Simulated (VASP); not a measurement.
# GaAs (F-43m) in VASP: further runs

GaAs is run at these levels: LDA; tasks: relaxation of cell and atoms, single point.

All numbers are computed with VASP 6.6.1; they aren't measurements. Logs are shortened: lines on timing, memory, paths and dates and some standing lists are left out, and cuts for length are marked.

### 1 The cell of the first run

The structure is cubic, space group F-43m (No. 216). The conventional cell has a = 5.603 Å, b = 5.603 Å, c = 5.603 Å, α = 90.00°, β = 90.00°, γ = 90.00°. Within 3.2 Å of Ga (site symmetry -43m) lie 4 As at 2.43 Å. As (site symmetry -43m) has 4 Ga at 2.43 Å within 3.2 Å.

### 2 Relaxation of cell and atoms, LDA

INCAR reads:

```
PREC = Accurate
ENCUT = 500
EDIFF = 1E-7
ISMEAR = 0
SIGMA = 0.02
LREAL = F
LASPH = T
NELM = 120
ALGO = Normal
ISIF = 3
LWAVE = F
LCHARG = F
GGA = CA
IBRION = 2
NSW = 100
EDIFFG = -0.002
GGA_COMPAT = F
NELMIN = 4
```

KPOINTS reads:

```
regular mesh
0
Gamma
  12 12 12
```

POSCAR reads:

```
GaAs
1.0
    0.0000000000      2.8016907862      2.8016907862
    2.8016907862      0.0000000000      2.8016907862
    2.8016907862      2.8016907862      0.0000000000
Ga As
1 1
Direct
    0.0000000000      0.0000000000      0.0000000000
    0.2500000000      0.2500000000      0.2500000000
```

Potentials or basis: VASP PAW LDA potentials, release 64 (Ga_d, As).

Started as:

```bash
cat potpaw_LDA.64/Ga_d/POTCAR potpaw_LDA.64/As/POTCAR > POTCAR
mpirun -np 1 vasp_std > vasp.out
```

OUTCAR:

```text
PREC = Accurate
   ENCUT = 500
   EDIFF = 1E-7
   ISMEAR = 0
   LREAL = F
   LASPH = T
   NELM = 120
   ISIF = 3
   GGA = CA
   IBRION = 2
   NSW = 100
   EDIFFG = -0.002
   NELMIN = 4

 ion  position               nearest neighbor table
   1  0.000  0.000  0.000-   2 2.43   2 2.43   2 2.43   2 2.43
   2  0.250  0.250  0.250-   1 2.43   1 2.43   1 2.43   1 2.43

  LATTYP: Found a face centered cubic cell.
 ALAT       =     5.6033815724

  Lattice vectors:

 A1 = (   0.0000000000,   2.8016907862,   2.8016907862)
 A2 = (   2.8016907862,   0.0000000000,   2.8016907862)
 A3 = (   2.8016907862,   2.8016907862,   0.0000000000)

Analysis of symmetry for initial positions (statically):
=====================================================================
 Subroutine PRICEL returns:
 Original cell was already a primitive cell.

 Routine SETGRP: Setting up the symmetry group for a
 face centered cubic supercell.

 Subroutine GETGRP returns: Found 24 space group operations
 (whereof 24 operations were pure point group operations)
 out of a pool of 48 trial point group operations.

The static configuration has the point symmetry T_d .

Analysis of symmetry for dynamics (positions and initial velocities):
=====================================================================
 Subroutine PRICEL returns:
 Original cell was already a primitive cell.

 Routine SETGRP: Setting up the symmetry group for a
 face centered cubic supercell.

 Subroutine GETGRP returns: Found 24 space group operations
 (whereof 24 operations were pure point group operations)
 out of a pool of 48 trial point group operations.

The dynamic configuration has the point symmetry T_d .

 Subroutine INISYM returns: Found 24 space group operations
 (whereof 24 operations are pure point group operations),
 and found     1 'primitive' translations

----------------------------------------------------------------------------------------

                                     Primitive cell

  volume of cell :      43.9836

  direct lattice vectors                    reciprocal lattice vectors
     0.000000000  2.801690786  2.801690786    -0.178463663  0.178463663  0.178463663
     2.801690786  0.000000000  2.801690786     0.178463663 -0.178463663  0.178463663
     2.801690786  2.801690786  0.000000000     0.178463663  0.178463663 -0.178463663

  length of vectors
     3.962189107  3.962189107  3.962189107     0.309108131  0.309108131  0.309108131

  position of ions in fractional coordinates (direct lattice)
     0.000000000  0.000000000  0.000000000
     0.250000000  0.250000000  0.250000000

  ion indices of the primitive-cell ions
   primitive index   ion index
                 1           1
                 2           2

[... 69 lines left out ...]
   ENCUT  =  500.0 eV  36.75 Ry    6.06 a.u.   7.22  7.22  7.22*2*pi/ulx,y,z
   NELM   =    120;   NELMIN=  4; NELMDL= -5     # of ELM steps
   EDIFF  = 0.1E-06   stopping-criterion for ELM
   LREAL  =      F    real-space projection
   EDIFFG = -.2E-02   stopping-criterion for IOM
   NSW    =    100    number of steps for IOM
   IBRION =      2    ionic relax: 0-MD 1-quasi-New 2-CG
   NFREE  =      1    steps in history (QN), initial steepest desc. (CG)
   ISIF   =      3    stress and relaxation
   ISYM   =      2    0-nonsym 1-usesym 2-fastsym
   POTIM  = 0.5000    time-step for ionic-motion
   TEBEG  =    0.0;   TEEND  =   0.0 temperature during run
   PSTRESS=    0.0 pullay stress
   NELECT =      18.0000    total number of electrons
   NUPDOWN=      -1.0000    fix difference up-down
   EMIN   =  10.00;   EMAX   =-10.00  energy-range for DOS
   EFERMI =   0.00;   METHOD = LEGACY
   ISMEAR =     0;   SIGMA  =   0.02  broadening in eV -4-tet -1-fermi 0-gaus
   EFERMI_NEDOS =   21; number of points for ismear=-14 and -15
   IALGO  =     38    algorithm
   IMIX   =      4    mixing-type and parameters
     AMIX     =   0.40;   BMIX     =  1.00
     AMIX_MAG =   1.60;   BMIX_MAG =  1.00
  volume/ion in A,a.u.               =      21.99       148.41
  Fermi-wavevector in a.u.,A,eV,Ry     =   1.215445  2.296859 20.099990  1.477308
  Thomas-Fermi vector in A             =   2.350832
   LORBIT       =      0    0 simple, 1 ext, 2 COOP (PROOUT), +10 PAW based schemes
   GGA     = CA    functional components
   LHFCALC =     F    Hartree Fock is set to
   AEXX    =    0.0000 exact exchange contribution
   IVDW    =     0    specifies the selected vdW correction
   LEPSILON=     F    determine dielectric tensor
   LRPA    =     F    only Hartree local field effects (RPA)
 conjugate gradient relaxation of ions
 non-spin polarized calculation
 Gauss-broadening in eV      SIGMA  =   0.02
  energy-cutoff  :      500.00
  volume of cell :       43.98
 maximum number of plane-waves:      1139
 NGX is ok and might be reduce to    30

--------------------------------------- Ionic step        1  -------------------------------------------

 number of electron      18.0000013 magnetization

 Free energy of the ion-electron system (eV)
  ---------------------------------------------------
  ext. energy  EPLUGINS =         0.00000000
  ---------------------------------------------------
  free energy    TOTEN  =        -9.64197154 eV

  energy without entropy =       -9.64197154  energy(sigma->0) =       -9.64197154

 E-fermi :   4.1558     XC(G=0): -10.0313

 val. band max:        4.0596009250   @ k =   0.0000   0.0000   0.0000
 cond. band min:       4.5950726341   @ k =   0.0000   0.0000   0.0000
 fundamental gap:      0.5354717090
 Fermi energy:         4.1557500474

 k-point     1 :       0.0000    0.0000    0.0000
  band No.  band energies     occupation
      1     -10.9182      2.00000
      2     -10.9182      2.00000
      3     -10.9182      2.00000
      4     -10.8333      2.00000
      5     -10.8333      2.00000
      6      -8.9001      2.00000
      7       4.0596      2.00000
      8       4.0596      2.00000
      9       4.0596      2.00000
     10       4.5951      0.00000
     11       7.7405      0.00000
     12       7.7405      0.00000
     13       7.7405      0.00000
[... 511 lines left out ...]
--------------------------------------- Ionic step        5  -------------------------------------------

 number of electron      18.0000011 magnetization

 Free energy of the ion-electron system (eV)
  ---------------------------------------------------
  ext. energy  EPLUGINS =         0.00000000
  ---------------------------------------------------
  free energy    TOTEN  =        -9.64214829 eV

  energy without entropy =       -9.64214829  energy(sigma->0) =       -9.64214829

 E-fermi :   4.1038     XC(G=0): -10.0125

 val. band max:        4.0181073068   @ k =   0.0000   0.0000   0.0000
 cond. band min:       4.5213786077   @ k =   0.0000   0.0000   0.0000
 fundamental gap:      0.5032713008
 Fermi energy:         4.1037824294

 k-point     1 :       0.0000    0.0000    0.0000
  band No.  band energies     occupation
      1     -10.9512      2.00000
      2     -10.9512      2.00000
      3     -10.9512      2.00000
      4     -10.8674      2.00000
      5     -10.8674      2.00000
      6      -8.9104      2.00000
      7       4.0181      2.00000
      8       4.0181      2.00000
      9       4.0181      2.00000
     10       4.5214      0.00000
     11       7.6981      0.00000
     12       7.6981      0.00000
     13       7.6981      0.00000
[... 397 lines left out ...]
  FREE ENERGIE OF THE ION-ELECTRON SYSTEM (eV)
  ---------------------------------------------------
  free  energy   TOTEN  =        -9.6421482873 eV

  energy  without entropy=       -9.6421482873  energy(sigma->0) =       -9.64214829

 reached required accuracy - stopping structural energy minimisation
```

CONTCAR:

```text
GaAs
   1.00000000000000
     0.0000000000000000    2.8056375857589306    2.8056375857589306
     2.8056375857589306    0.0000000000000000    2.8056375857589306
     2.8056375857589306    2.8056375857589306   -0.0000000000000000
  Ga              As
     1     1
Direct
     0.0000000000000000    0.0000000000000000    0.0000000000000000
     0.2500000000000000    0.2500000000000000    0.2500000000000000

  0.00000000E+00  0.00000000E+00  0.00000000E+00
  0.00000000E+00  0.00000000E+00  0.00000000E+00
```

It took 1.9 min on 1 thread of Intel Xeon 8481C, shared host; peak memory 0.18 GiB.

Results:

| Item | Value |
| --- | --- |
| Free energy | -9.6421 eV |
| Relaxed volume | 22.08 Å³/atom |
| Relaxed cell | a = 3.968 Å, b = 3.968 Å, c = 3.968 Å, α = 60.00°, β = 60.00°, γ = 60.00° |
| Space group after relaxing (to 0.1 Å) | F-43m (No. 216) |
| Energy gained by relaxing | 0.1 meV/atom |
| Ionic steps | 5 |
| Pressure after relaxing | 0.0 GPa |
| Band gap on the k mesh | 0.50 eV |

The path:
| step | energy change (eV) | largest force (eV/Å) | pressure (GPa) | volume (Å³) |
| --- | --- | --- | --- | --- |
| 1 | 0.0000 | 0.0000 | 0.32 | 43.98 |
| 2 | -0.0001 | 0.0000 | -0.15 | 44.26 |
| 3 | -0.0002 | 0.0000 | 0.02 | 44.17 |
| 4 | -0.0002 | 0.0000 | -0.03 | 44.18 |
| 5 | -0.0002 | 0.0000 | 0.01 | 44.17 |

Final structure:
```cif
data_structure
_symmetry_space_group_name_H-M 'P 1'
_symmetry_Int_Tables_number 1
_cell_length_a 3.9678
_cell_length_b 3.9678
_cell_length_c 3.9678
_cell_angle_alpha 60.000
_cell_angle_beta 60.000
_cell_angle_gamma 60.000
_cell_volume 44.17
loop_
_atom_site_label
_atom_site_type_symbol
_atom_site_fract_x
_atom_site_fract_y
_atom_site_fract_z
_atom_site_occupancy
Ga1 Ga 0.00000 0.00000 0.00000 1
As1 As 0.25000 0.25000 0.25000 1
```

Caveat: semilocal functionals underestimate gaps, and a narrow one can read as zero. A k mesh can miss the band edges.

### 3 Single point, LDA

INCAR reads:

```
PREC     = Accurate       # precision mode
ENCUT    = 500            # plane-wave cutoff, eV
EDIFF    = 1E-6           # SCF threshold, eV
ISMEAR   = 0              # smearing method
SIGMA    = 0.02           # smearing width, eV
LREAL    = F              # projectors in reciprocal space
LASPH    = T              # aspherical terms in the spheres
NELM     = 120            # most SCF steps
ALGO     = Normal         # electronic algorithm
ISIF     = 2              # what is computed and relaxed
LWAVE    = F              # write WAVECAR
LCHARG   = F              # write CHGCAR
NBANDS   = 16             # bands
GGA_COMPAT= F
```

KPOINTS is that of step 2.

POSCAR is that of step 2.

Potentials or basis: VASP PAW LDA potentials, release 64 (Ga_d, As).

Started as:

```bash
cat potpaw_LDA.64/Ga_d/POTCAR potpaw_LDA.64/As/POTCAR > POTCAR
mpirun -np 1 vasp_std > vasp.out
```

Run time: 56 s. Hardware: 1 thread of Intel Xeon 8481C, shared host; peak memory 0.18 GiB.

It converged, with:

```
Free energy            : -9.6420 eV
Pressure               : 0.3 GPa
Band gap on the k mesh : 0.54 eV
```

Levels at points of the mesh, in eV from the valence-band top:
```
           k point  band 5  band 6  band 7  band 8  band 9  band 10  band 11  band 12  band 13  band 14
(0.00, 0.00, 0.00)  -14.89  -12.96    0.00    0.00    0.00     0.54     3.68     3.68     3.68     7.43
(0.50, 0.00, 0.00)  -14.89  -11.11   -6.84   -1.19   -1.19     0.94     4.59     4.59     7.59    10.41
(0.50, 0.50, 0.00)  -14.88  -10.34   -7.00   -2.79   -2.79     1.29     1.54    10.26    10.26    11.04
```

Caveat: semilocal functionals underestimate gaps, and a narrow one can read as zero.
